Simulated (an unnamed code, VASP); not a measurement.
Two plane-wave programs on Cd

Contents of POSCAR:

```
Cd
1.0
    1.8793913100      3.2425025800      0.0110442900
   -1.8974518700      3.2529296500      0.0099419800
    0.0017901200      0.0196731800      6.1135686100
Cd
2
Direct
    0.3852680000      0.1265780000      0.1805230000
    0.6251530000      0.7234080000      0.8399160000
```

Contents of INCAR.step1:

```
SYSTEM = Cd
  ALGO = Normal
  EDIFF = 1E-4
  ENCUT = 520
  GGA = PE
  ISMEAR = -1
  LASPH = .True.
  LCHARG = .False.
  LREAL = .False.
  LWAVE = .True.
  NBANDS = 19
  NELM = 100
  PREC = Accurate
  SIGMA = 0.0798
```

The input INCAR.step2:

```
SYSTEM = Cd
  ALGO = Normal
  EDIFF = 1E-6
  ENCUT = 520
  ISIF = 2
  ISMEAR = -1
  ISTART = 1
  LASPH = .True.
  LCHARG = .True.
  LELF = .True.
  LMIXTAU = .True.
  LREAL = .False.
  LVHAR = .True.
  LWAVE = .False.
  METAGGA = R2SCAN
  NBANDS = 19
  NELM = 100
  PREC = Accurate
  SIGMA = 0.0798
```

KPOINTS

```
k-points
0
Gamma
  6 6 3
  0 0 0
```

Input for the unnamed code:

```yaml
crystal:
  lattice:
    - [1.87939131, 3.24250258, 0.01104429]
    - [-1.89745187, 3.25292965, 0.00994198]
    - [0.00179012, 0.01967318, 6.11356861]
  atoms:
    - { symbol: Cd, position: [0.385268, 0.126578, 0.180523] }
    - { symbol: Cd, position: [0.625153, 0.723408, 0.839916] }
kpoints:
  mp_grid: { grid: [6, 6, 3], shift: [0.0, 0.0, 0.0] }
magnetization:
  spin_polarized: false
scf:
  occupations: { method: fermi_dirac, width: 0.0798 }
hamiltonian:
  pseudopotentials: { kind: paw }
  xc: r2scan
basis:
  ecutwfc: 500
output:
  forces: true
  stress: true
  eigenvalues: true
```

Alike in both runs: task single point; functional r2SCAN; k mesh 6 × 6 × 3; occupations fermi-dirac, width 0.0798 eV; no spin polarisation.

```csv
,VASP,unnamed code
version,VASP 6.6.1,unnamed code
potentials or method,"VASP PAW PBE potentials, release 64 (Cd), cutoff 520 eV",PAW plane waves
valence electrons in the cell,24,40
```

```csv
,VASP,unnamed code,unnamed code less VASP
gap on the k mesh at the Fermi level (eV),none,none,-
pressure (GPa),1.5,1.3,-0.23
"traceless stress, the component that is largest in VASP (GPa)",-6.07,-5.79,+0.282
rms of the force components (eV/Å),1.422,1.347,-0.0744
```

VASP's potentials were made for PBE, not for r2SCAN. Atom by atom the forces differ by 0.075 eV/Å (rms over components). A gap of «none» marks a metal or a gap that the smearing closes. With one functional, cell and mesh, what is left measures potentials, basis and numerics. VASP's potentials hold 24 valence electrons a cell and the unnamed code's 40, so a difference there can come from the potentials and not from the codes.
